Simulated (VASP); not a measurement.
# GaN (P1) in VASP: single point with r2SCAN

Aim: the single point of GaN with r2SCAN.

All numbers are computed with VASP 6.6.1; they aren't measurements. Logs are shortened: lines on timing, memory, paths and dates and some standing lists are left out, and cuts for length are marked.

### 1 The cell of the first run

The typed cell holds 4 atoms: a = 3.052 Å, b = 3.272 Å, c = 4.797 Å, α = 91.06°, β = 89.79°, γ = 116.29°.

### 2 Single point, r2SCAN (atoms moved at random and the cell strained at random)

The input, POSCAR:

```
GaN
1.0
    3.0518508290      0.0420614454      0.0058085332
   -1.4894991343      2.9136770806     -0.0283865640
    0.0094361276     -0.0478008123      4.7964980118
Ga N
2 2
Direct
    0.3405328729      0.6760270442     -0.0039206266
    0.6440020415      0.3191385852      0.5066057941
    0.3529712765      0.6723946156      0.3736424425
    0.6624938091      0.3324397551      0.8736723901
```

The input, INCAR.step1:

```
PREC = Accurate
ENCUT = 520
ISMEAR = 0
SIGMA = 0.05
LREAL = False
LASPH = True
NELM = 100
NBANDS = 26
GGA = PE
ALGO = Normal
EDIFF = 1E-4
LWAVE = True
LCHARG = False
```

The input, INCAR.step2:

```
PREC = Accurate
ENCUT = 520
EDIFF = 1E-6
ISMEAR = 0
SIGMA = 0.05
LREAL = False
LASPH = True
NELM = 100
ALGO = Normal
ISIF = 2
LWAVE = False
LCHARG = False
METAGGA = R2SCAN
LMIXTAU = True
NBANDS = 26
ISTART = 1
```

The input, KPOINTS:

```
regular mesh
0
Gamma
  12 12 6
```

Potentials or basis: VASP PAW PBE potentials, release 64 (Ga_d, N).

Run with:

```bash
cat potpaw_PBE.64/Ga_d/POTCAR potpaw_PBE.64/N/POTCAR > POTCAR
cp INCAR.step1 INCAR
mpirun -np 1 vasp_std > vasp.out
cp INCAR.step2 INCAR
mpirun -np 1 vasp_std > vasp.out
```

OUTCAR:

```text
PREC = Accurate
   ENCUT = 520
   EDIFF = 1E-6
   ISMEAR = 0
   LREAL = False
   LASPH = True
   NELM = 100
   ISIF = 2
   METAGGA = R2SCAN
   ISTART = 1

 ion  position               nearest neighbor table
   1  0.341  0.676  0.996-   3 1.81   4 1.88   4 1.95   4 2.02
   2  0.644  0.319  0.507-   4 1.76   3 1.86   3 1.99   3 2.06
   3  0.353  0.672  0.374-   1 1.81   2 1.86   2 1.99   2 2.06
   4  0.662  0.332  0.874-   2 1.76   1 1.88   1 1.95   1 2.02

  LATTYP: Found a triclinic cell.
 ALAT       =     3.2724497854
 B/A-ratio  =     0.9326793056
 C/A-ratio  =     1.4657965096
 COS(alpha) =     0.0037326725
 COS(beta)  =     0.0184420799
 COS(gamma) =     0.4428657116

  Lattice vectors:

 A1 = (   1.4894991343,  -2.9136770806,   0.0283865640)
 A2 = (   3.0518508290,   0.0420614454,   0.0058085332)
 A3 = (   0.0094361276,  -0.0478008123,   4.7964980118)

Analysis of symmetry for initial positions (statically):
=====================================================================
 Subroutine PRICEL returns:
 Original cell was already a primitive cell.

 Routine SETGRP: Setting up the symmetry group for a
 triclinic supercell.

 Subroutine GETGRP returns: Found  1 space group operations
 (whereof  1 operations were pure point group operations)
 out of a pool of  2 trial point group operations.

The static configuration has the point symmetry C_1 .

Analysis of symmetry for dynamics (positions and initial velocities):
=====================================================================
 Subroutine PRICEL returns:
 Original cell was already a primitive cell.

 Routine SETGRP: Setting up the symmetry group for a
 triclinic supercell.

 Subroutine GETGRP returns: Found  1 space group operations
 (whereof  1 operations were pure point group operations)
 out of a pool of  2 trial point group operations.

The dynamic configuration has the point symmetry C_1 .

 Subroutine INISYM returns: Found  1 space group operations
 (whereof  1 operations are pure point group operations),
 and found     1 'primitive' translations

----------------------------------------------------------------------------------------

                                     Primitive cell

  volume of cell :      42.9476

  direct lattice vectors                    reciprocal lattice vectors
     3.051850829  0.042061445  0.005808533     0.325375465  0.166344913  0.001017646
    -1.489499134  2.913677081 -0.028386564    -0.004703997  0.340837388  0.003405962
     0.009436128 -0.047800812  4.796498012    -0.000421867  0.001815696  0.208504365

  length of vectors
     3.052146194  3.272449785  4.796745473     0.365432427  0.340886862  0.208512697

  position of ions in fractional coordinates (direct lattice)
     0.340532873  0.676027044  0.996079373
     0.644002042  0.319138585  0.506605794
     0.352971276  0.672394616  0.373642442
     0.662493809  0.332439755  0.873672390

  ion indices of the primitive-cell ions
   primitive index   ion index
                 1           1
                 2           2
                 3           3
                 4           4

----------------------------------------------------------------------------------------

 KPOINTS: regular mesh

Automatic generation of k-mesh.
 Grid dimensions read from file:
 generate k-points for:   12   12    6

 Generating k-lattice:

  Cartesian coordinates                     Fractional coordinates (reciprocal lattice)
     0.027114622  0.013862076  0.000084804     0.083333333 -0.000000000  0.000000000
    -0.000392000  0.028403116  0.000283830     0.000000000  0.083333333  0.000000000
    -0.000070311  0.000302616  0.034750728    -0.000000000  0.000000000  0.166666667

  Length of vectors
     0.030452702  0.028407239  0.034752116

  Shift w.r.t. Gamma in fractional coordinates (k-lattice)
     0.000000000  0.000000000  0.000000000

 Subroutine IBZKPT returns following result:
 ===========================================

 Found    436 irreducible k-points:

 Following reciprocal coordinates:
            Coordinates               Weight
  0.000000  0.000000  0.000000      1.000000
  0.083333  0.000000  0.000000      2.000000
  0.166667  0.000000 -0.000000      2.000000
  0.250000  0.000000  0.000000      2.000000
  0.333333  0.000000 -0.000000      2.000000
  0.416667 -0.000000  0.000000      2.000000
[... 16 lines left out ...]
  0.250000  0.166667  0.000000      2.000000
  0.333333  0.166667  0.000000      2.000000
 [... further k-points ...]
   k-points           NKPTS =    436   k-points in BZ     NKDIM =    436   number of bands    NBANDS=     26
   number of dos      NEDOS =    301   number of ions     NIONS =      4
   total plane-waves  NPLWV =  20736
   dimension x,y,z NGX =    24 NGY =   24 NGZ =   36
   dimension x,y,z NGXF=    48 NGYF=   48 NGZF=   72
   ions per type =               2   2
   NGX,Y,Z   is equivalent  to a cutoff of  13.07, 12.19, 12.48 a.u.
   NGXF,Y,Z  is equivalent  to a cutoff of  26.14, 24.38, 24.95 a.u.
 SYSTEM =  unknown system
   PREC   = accura    normal or accurate (medium, high low for compatibility)
   ISTART =      1    job   : 0-new  1-cont  2-samecut
   ICHARG =      0    charge: 1-file 2-atom 10-const
   ISPIN  =      1    spin polarized calculation?
   LNONCOLLINEAR =      F non collinear calculations
   LSORBIT =      F    spin-orbit coupling
   LASPH  =      T    aspherical Exc in radial PAW
   ENCUT  =  520.0 eV  38.22 Ry    6.18 a.u.   5.67  6.08  8.92*2*pi/ulx,y,z
   NELM   =    100;   NELMIN=  2; NELMDL=  0     # of ELM steps
   EDIFF  = 0.1E-05   stopping-criterion for ELM
   LREAL  =      F    real-space projection
   EDIFFG = 0.1E-04   stopping-criterion for IOM
   NSW    =      0    number of steps for IOM
   IBRION =     -1    ionic relax: 0-MD 1-quasi-New 2-CG
   NFREE  =      0    steps in history (QN), initial steepest desc. (CG)
   ISIF   =      2    stress and relaxation
   ISYM   =      2    0-nonsym 1-usesym 2-fastsym
   POTIM  = 0.5000    time-step for ionic-motion
   TEBEG  =    0.0;   TEEND  =   0.0 temperature during run
   PSTRESS=    0.0 pullay stress
   NELECT =      36.0000    total number of electrons
   NUPDOWN=      -1.0000    fix difference up-down
   EMIN   =  10.00;   EMAX   =-10.00  energy-range for DOS
   EFERMI =   0.00;   METHOD = LEGACY
   ISMEAR =     0;   SIGMA  =   0.05  broadening in eV -4-tet -1-fermi 0-gaus
   EFERMI_NEDOS =   21; number of points for ismear=-14 and -15
   IALGO  =     38    algorithm
   IMIX   =      4    mixing-type and parameters
     AMIX     =   0.40;   BMIX     =  1.00
     AMIX_MAG =   1.60;   BMIX_MAG =  1.00
  volume/ion in A,a.u.               =      10.74        72.46
  Fermi-wavevector in a.u.,A,eV,Ry     =   1.543581  2.916945 32.417817  2.382642
  Thomas-Fermi vector in A             =   2.649224
   LORBIT       =      0    0 simple, 1 ext, 2 COOP (PROOUT), +10 PAW based schemes
   METAGGA = R2SCAN    functional components
   LHFCALC =     F    Hartree Fock is set to
   AEXX    =    0.0000 exact exchange contribution
   IVDW    =     0    specifies the selected vdW correction
   LEPSILON=     F    determine dielectric tensor
   LRPA    =     F    only Hartree local field effects (RPA)
 non-spin polarized calculation
 Gauss-broadening in eV      SIGMA  =   0.05
  energy-cutoff  :      520.00
  volume of cell :       42.95
 maximum number of plane-waves:      1173
   NGX = 11   NGY = 13   NGZ = 17

 number of electron      36.0000005 magnetization

 Free energy of the ion-electron system (eV)
  ---------------------------------------------------
  ext. energy  EPLUGINS =         0.00000000
  ---------------------------------------------------
  free energy    TOTEN  =       -42.94172268 eV

  energy without entropy =      -42.94172268  energy(sigma->0) =      -42.94172268

 E-fermi :   6.2302     XC(G=0): -12.9962

 val. band max:        6.0329288406   @ k =   0.0000   0.0000   0.0000
 cond. band min:       8.3349325740   @ k =   0.0000   0.0000   0.0000
 fundamental gap:      2.3020037334
 Fermi energy:         6.2302396581

 k-point     1 :       0.0000    0.0000    0.0000
  band No.  band energies     occupation
      1     -11.7104      2.00000
      2     -10.3808      2.00000
      3      -8.2312      2.00000
      4      -8.1942      2.00000
      5      -8.1497      2.00000
      6      -8.0186      2.00000
[... 18 lines left out ...]
     25      19.1873      0.00000
     26      19.8668      0.00000

 k-point     2 :       0.0833    0.0000    0.0000
  band No.  band energies     occupation
      1     -11.6417      2.00000
      2     -10.3644      2.00000
      3      -8.2149      2.00000
      4      -8.1848      2.00000
      5      -8.1411      2.00000
      6      -8.0072      2.00000
[... 18 lines left out ...]
     25      19.0246      0.00000
     26      19.7347      0.00000

 k-point     3 :       0.1667    0.0000   -0.0000
  band No.  band energies     occupation
      1     -11.4520      2.00000
      2     -10.3221      2.00000
      3      -8.1765      2.00000
      4      -8.1624      2.00000
      5      -8.1109      2.00000
      6      -7.9742      2.00000
[... 18 lines left out ...]
     25      18.9913      0.00000
     26      19.5174      0.00000

 k-point     4 :       0.2500    0.0000    0.0000
  band No.  band energies     occupation
      1     -11.1902      2.00000
      2     -10.2705      2.00000
      3      -8.1506      2.00000
      4      -8.1347      2.00000
      5      -8.0676      2.00000
      6      -7.9328      2.00000
[... 18 lines left out ...]
     25      18.9319      0.00000
     26      19.6417      0.00000
[... 496 lines left out ...]
      1     -11.1192      2.00000
      2     -10.2647      2.00000
      3      -8.1530      2.00000
      4      -8.1268      2.00000
      5      -8.0339      2.00000
      6      -7.9472      2.00000
[... 18 lines left out ...]
     25      18.8174      0.00000
     26      20.4355      0.00000

 k-point    23 :       0.2500    0.1667    0.0000
  band No.  band energies     occupation
      1     -10.8894      2.00000
      2     -10.2268      2.00000
      3      -8.1655      2.00000
      4      -8.0879      2.00000
      5      -8.0020      2.00000
      6      -7.9201      2.00000
[... 18 lines left out ...]
     25      18.9257      0.00000
     26      20.2778      0.00000

 k-point    24 :       0.3333    0.1667    0.0000
  band No.  band energies     occupation
      1     -10.7153      2.00000
      2     -10.1983      2.00000
      3      -8.1777      2.00000
      4      -8.0710      2.00000
      5      -7.9816      2.00000
      6      -7.9068      2.00000
[... 18 lines left out ...]
     25      19.0559      0.00000
     26      20.0981      0.00000

 [... further k-points ...]

------------------------ aborting loop because EDIFF is reached ----------------------------------------

  FORCE on cell =-STRESS in cart. coord.  units (eV):
  Direction    XX          YY          ZZ          XY          YZ          ZX
  --------------------------------------------------------------------------------------
  -------------------------------------------------------------------------------------
  Total        4.7145336     -3.2658988     13.9500405     -2.2306734      0.7790164      0.3676164
  in kB      175.8776267   -121.8357076    520.4120374    -83.2161958     29.0615284     13.7140804
  external PRESSURE =     191.4846521 kB  Pullay stress =       0.0000000 kB

 VOLUME and BASIS-vectors are now :
 -----------------------------------------------------------------------------
  energy-cutoff  :      520.00
  volume of cell :       42.95
      direct lattice vectors                 reciprocal lattice vectors
     3.051850829  0.042061445  0.005808533     0.325375465  0.166344913  0.001017646
    -1.489499134  2.913677081 -0.028386564    -0.004703997  0.340837388  0.003405962
     0.009436128 -0.047800812  4.796498012    -0.000421867  0.001815696  0.208504365

 POSITION                                       TOTAL-FORCE (eV/Angst)
 -----------------------------------------------------------------------------------
      0.04171      1.93643      4.76048        -0.649874      0.553407     -0.994173
      1.49482      0.93274      2.42462         1.274449     -0.266528     -3.252726
      0.07921      1.95613      1.77514        -1.361711      0.467476      1.679854
      1.53491      0.95473      4.18498         0.737136     -0.754355      2.567045
 -----------------------------------------------------------------------------------
    total drift:                               -0.003338      0.004792      0.018995

  FREE ENERGIE OF THE ION-ELECTRON SYSTEM (eV)
  ---------------------------------------------------
  free  energy   TOTEN  =       -42.9417226761 eV

  energy  without entropy=      -42.9417226761  energy(sigma->0) =      -42.94172268
```

It took 16 min on 1 thread of Intel Xeon Platinum 8259CL at 2.50GHz (Skylake/Cascade Lake), shared host; peak memory 0.48 GiB.

Results:

```
Free energy            : -42.9417 eV
Pressure               : 19.1 GPa
Largest force          : 3.504 eV/Å
Band gap on the k mesh : 2.30 eV
```

Forces in eV/Å, atoms in the order of the input:
```
Ga  -0.650  0.553 -0.994
Ga   1.274 -0.267 -3.253
N   -1.362  0.467  1.680
N    0.737 -0.754  2.567
```

Stress tensor (GPa, compression positive):
```
 17.59  -8.32   1.37
 -8.32 -12.18   2.91
  1.37   2.91  52.04
```

Caveat: the cell differs from its parent crystal (atoms moved at random and the cell strained at random); the cell stands under pressure; the PAW data sets were made with another functional, which shifts forces and pressure a little.
